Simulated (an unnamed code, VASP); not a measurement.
## One calculation of Ti12CO, two programs

The input INCAR:

```
SYSTEM = Ti12CO
PREC = Accurate
ENCUT = 520
EDIFF = 1E-6
ISMEAR = 0
SIGMA = 0.1
LREAL = .False.
LASPH = .True.
NELM = 80
ALGO = Normal
ISIF = 2
LWAVE = .False.
LCHARG = .False.
LDIPOL = .True.
IDIPOL = 3
DIPOL = 0.5 0.5 0.318
GGA = PE
IVDW = 12
NBANDS = 90
```

KPOINTS

```
regular mesh
0
Gamma
  5 6 1
  0 0 0
```

File POSCAR:

```
Ti12CO
1.0
    5.7723543929      0.0000000000      0.0000000000
    0.0000000000      4.5739693188      0.0000000000
    0.0000000000      0.0000000000     24.6019455519
Ti O C
12 1 1
Direct
    0.0000000000      0.7500000000      0.1625887673
    0.5000000000      0.7500000000      0.1625887673
    0.2500000000      0.2500000000      0.1964546902
    0.7500000000      0.2500000000      0.1964546902
    0.2500000000      0.7500000000      0.2641865360
    0.7500000000      0.7500000000      0.2641865360
    0.0000000000      0.2500000000      0.2979683293
    0.5000000000      0.2500000000      0.2979683293
    0.0000000000      0.7500000000      0.3632360283
    0.5000000000      0.7500000000      0.3632360283
    0.2500000000      0.2500000000      0.3963892015
    0.7500000000      0.2500000000      0.3963892015
    0.2500000000      0.2500000000      0.5223954961
    0.2500000000      0.2500000000      0.5691397667
```

Input for the unnamed code:

```yaml
crystal:
  lattice:
    - [5.7723543929, 0.0, 0.0]
    - [0.0, 4.5739693188, 0.0]
    - [0.0, 0.0, 24.6019455519]
  atoms:
    - { symbol: Ti, position: [0.0, 0.75, 0.1625887673] }
    - { symbol: Ti, position: [0.5, 0.75, 0.1625887673] }
    - { symbol: Ti, position: [0.25, 0.25, 0.1964546902] }
    - { symbol: Ti, position: [0.75, 0.25, 0.1964546902] }
    - { symbol: Ti, position: [0.25, 0.75, 0.264186536] }
    - { symbol: Ti, position: [0.75, 0.75, 0.264186536] }
    - { symbol: Ti, position: [0.0, 0.25, 0.2979683293] }
    - { symbol: Ti, position: [0.5, 0.25, 0.2979683293] }
    - { symbol: Ti, position: [0.0, 0.75, 0.3632360283] }
    - { symbol: Ti, position: [0.5, 0.75, 0.3632360283] }
    - { symbol: Ti, position: [0.25, 0.25, 0.3963892015] }
    - { symbol: Ti, position: [0.75, 0.25, 0.3963892015] }
    - { symbol: O, position: [0.25, 0.25, 0.5223954961] }
    - { symbol: C, position: [0.25, 0.25, 0.5691397667] }
basis:
  ecutwfc: 420
kpoints:
  mp_grid: { grid: [5, 6, 1] }
hamiltonian:
  xc: pbe
  pseudopotentials: { kind: paw, paw: { folder: soft_1 } }
  dispersion: d3bj
scf:
  occupations: { method: gaussian, width: 0.1 }
output:
  forces: true
  eigenvalues: true
efield:
  axis: 3
  dipole_correction: true
  ramp_width: 0.04
```

Alike in both runs: task single point; functional PBE; dispersion D3(BJ); k mesh 5 × 6 × 1; occupations gaussian, width 0.1 eV; no spin polarisation.

|  | VASP | unnamed code |
| --- | --- | --- |
| version | VASP 6.6.1 | unnamed code |
| potentials or method | VASP PAW PBE potentials, release 64 (Ti_sv, O, C) | scalar-relativistic, plane waves, PAW |
| plane-wave cutoff (eV) | 520 | 420 |
| valence electrons in the cell | 154 | 154 |

```tsv
	VASP	unnamed code	unnamed code less VASP
gap on the k mesh at the Fermi level (eV)	none	none	-
rms of the force components (eV/Å)	0.137	0.291	+0.1544
```

Atom by atom the forces differ by 0.178 eV/Å (rms over components). A gap of «none» marks a metal or a gap that the smearing closes. One of these differences is far larger than is usual between the two programs; its cause wasn't traced. The unnamed code's warnings: vacuum below fermi.

Noted on VASP's run: the standard files for N, O and F lose accuracy on very short bonds.

Run times:

|  | unnamed code | VASP |
| --- | --- | --- |
| wall time | 93 s | not given |
| run on | 4 threads | 1 core |
| processor | Arm Neoverse N1 | Intel Xeon 8259CL |
| launch command | `dft run input.yaml --threads 4 --pin off --max-ram 12288MiB --backend cpu --events-out ev --progress --plain --runs-dir out` | `mpirun -np 1 vasp_std > vasp.out` |

Each time is that of a single run on a host shared with other jobs, which can slow it. A time includes anything else that the run computed. The unnamed code was a development build. These times show the scale of the cost.
